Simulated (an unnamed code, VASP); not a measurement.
**One calculation of Cu, two programs**

```
Cu
1.0
    -1.46310    1.46310    1.32430
     1.46310   -1.46310    1.32430
     1.46310    1.46310   -1.32430
Cu
1
Direct
  0.00000 0.00000 0.00000
```

Alike in both runs: task single point; functional LDA; k mesh 22 × 22 × 22; occupations gaussian, width 0.15 eV; no spin polarisation.

```csv
,VASP,unnamed code
version,VASP 6.6.1,unnamed code
potentials or method,"VASP PAW LDA potentials, release 64 (Cu), cutoff 520 eV","scalar-relativistic, plane waves, PAW"
valence electrons in the cell,11,19
```

VASP gave:

* gap on the k mesh at the Fermi level (eV): none
* pressure (GPa): -5.2
* traceless stress, the component that is largest in VASP (GPa): 0.52

Task: Which values does the unnamed code return?

Result: gap on the k mesh at the Fermi level (eV): none; pressure (GPa): -6.1; traceless stress, the component that is largest in VASP (GPa): 0.46.

LDA's correlation is that of Perdew and Zunger in VASP and of Perdew and Wang (1992) in the unnamed code. A gap of «none» marks a metal or a gap that the smearing closes. VASP's potentials hold 11 valence electrons a cell and the unnamed code's 19, so a difference there can come from the potentials and not from the codes.

Run times:

- unnamed code: 3.4 s of wall time on 1 thread of an AMD EPYC 9R45 (Zen 5), started by `dft run input.yaml --threads 1 --pin off --max-ram 2048MiB --backend cpu --events-out ev --progress --plain --runs-dir out`.

Each run was timed once on a host shared with other jobs, which can slow it. A run may also have computed things that aren't shown. The unnamed code was a development build.
